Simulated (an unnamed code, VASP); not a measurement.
**KAgF2: VASP beside the unnamed code**

```
CELL_PARAMETERS angstrom
1.78834 1.03250 5.61474
-1.78834 1.03250 5.61474
0.00000 -2.06500 5.61474
ATOMIC_POSITIONS crystal
K 0.00000 0.00000 0.00000
Ag 0.50000 0.50000 0.50000
F 0.24382 0.24382 0.24382
F 0.75618 0.75618 0.75618
```

Alike in both runs: task single point; functional r2SCAN; k mesh 6 × 6 × 6; no spin polarisation.

|  | VASP | unnamed code |
| --- | --- | --- |
| version | VASP 6.6.1 | unnamed code |
| potentials or method | VASP PAW PBE potentials, release 64 (K_sv, Ag, F) | plane waves, PAW |
| plane-wave cutoff (eV) | 660 | 500 |
| occupations | gaussian, width 0.01 eV | fixed |
| valence electrons in the cell | 34 | 42 |

VASP gave:

| Property | Result |
| --- | --- |
| gap on the k mesh at the Fermi level (eV) | 2.17 |
| pressure (GPa) | 3.8 |
| traceless stress, the component that is largest in VASP (GPa) | -0.29 |
| rms of the force components (eV/Å) | 0.017 |

**Question.** Estimate the unnamed code's values.

**Answer.** gap on the k mesh at the Fermi level (eV): 2.24; pressure (GPa): 3.8; traceless stress, the component that is largest in VASP (GPa): -0.29; rms of the force components (eV/Å): 0.020.

VASP's potentials were made for PBE, not for r2SCAN. Atom by atom the forces differ by 0.003 eV/Å (rms over components). VASP's potentials hold 34 valence electrons a cell and the unnamed code's 42, so a difference there can come from the potentials and not from the codes.

Cost of the runs:

|  | VASP | unnamed code |
| --- | --- | --- |
| wall time | not given | 4 s |
| run on | 1 core | 2 threads |
| processor | AMD EPYC 7R43 (Zen 3) | Arm Neoverse V2 |
| launch command | `mpirun -np 1 vasp_std > vasp.out` | `dft run input.yaml --threads 2 --pin off --max-ram 2764MiB --backend cpu --events-out ev --progress --plain --runs-dir out` |

Each run was timed once on a host shared with other jobs, which can slow it. A run may also have computed things that aren't shown. The unnamed code was a development build.
